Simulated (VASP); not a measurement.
Wanted: the native input for a VASP 6.6.1 run.

```yaml
Task: single point
Functional: r2SCAN
Potentials_or_basis: VASP PAW PBE potentials, release 64 (Si, Ge_d)
Cutoff: 520 eV
k_mesh: 6 × 6 × 6
Occupations: gaussian, width 0.05 eV
Spin: no spin polarisation
Dipole_correction: no
Further_INCAR_settings: ALGO = Normal; EDIFF = 1e-06; NBANDS = 31
```

Si7Ge:

```xyz
8
Lattice="5.4680 0.0000 0.0000 0.0000 5.4680 0.0000 0.0000 0.0000 5.4680" Properties=species:S:1:pos:R:3 pbc="T T T"
Si    1.3803    1.3803    1.6428
Si    0.0000    2.7340    2.9965
Si    2.7340    2.7340    0.2625
Si    2.7340    0.0000    2.9965
Si    4.0877    1.3803    4.3502
Si    4.0877    4.0877    1.6428
Si    1.3803    4.0877    4.3502
Ge    0.0000    0.0000    0.0000
```

This cell differs from its parent crystal: all Si atoms moved +0.263 Å, as atom 1 along Cartesian [0 0 1].

The input as run:

POSCAR

```
Si7Ge
1.0
    5.4679684317      0.0000000000      0.0000000000
    0.0000000000      5.4679684317      0.0000000000
    0.0000000000      0.0000000000      5.4679684317
Si Ge
7 1
Direct
    0.2524307582      0.2524307582      0.3004376191
    0.0000000000      0.5000000000      0.5480068609
    0.5000000000      0.5000000000      0.0480068609
    0.5000000000      0.0000000000      0.5480068609
    0.7475692418      0.2524307582      0.7955761027
    0.7475692418      0.7475692418      0.3004376191
    0.2524307582      0.7475692418      0.7955761027
    0.0000000000      0.0000000000      0.0000000000
```

INCAR.step1

```
SYSTEM = Si7Ge
PREC = Accurate ; ENCUT = 520
ISMEAR = 0 ; SIGMA = 0.05
LREAL = .FALSE. ; LASPH = .TRUE.
NELM = 80 ; NBANDS = 31
GGA = PE ; ALGO = Normal
EDIFF = 1E-4 ; LWAVE = .TRUE.
LCHARG = .FALSE.
```

INCAR.step2

```
SYSTEM = Si7Ge
PREC = Accurate ; ENCUT = 520
EDIFF = 1E-6 ; ISMEAR = 0
SIGMA = 0.05 ; LREAL = .FALSE.
LASPH = .TRUE. ; NELM = 80
ALGO = Normal ; ISIF = 2
LWAVE = .FALSE. ; LCHARG = .FALSE.
METAGGA = R2SCAN ; LMIXTAU = .TRUE.
NBANDS = 31 ; ISTART = 1
```

KPOINTS

```
regular mesh
0
G
  6 6 6
  0 0 0
```

Potentials or basis: VASP PAW PBE potentials, release 64 (Si, Ge_d).

Command:

```sh
$ cat potpaw_PBE.64/Si/POTCAR potpaw_PBE.64/Ge_d/POTCAR > POTCAR
$ cp INCAR.step1 INCAR
$ mpirun -np 1 vasp_std > vasp.out
$ cp INCAR.step2 INCAR
$ mpirun -np 1 vasp_std > vasp.out
```

Results of the run:

The pressure is 0.5 GPa and the largest force is 3.317 eV/Å. The band gap on the k mesh is 0.34 eV.

Caveat: the cell differs from its parent crystal (all Si atoms moved +0.263 Å, as atom 1 along Cartesian [0 0 1]); the PAW data sets were made with another functional, which shifts forces and pressure a little.

Run time: 15 min on 1 thread of Intel Xeon 8259CL, on a shared host, peak memory 0.43 GiB.
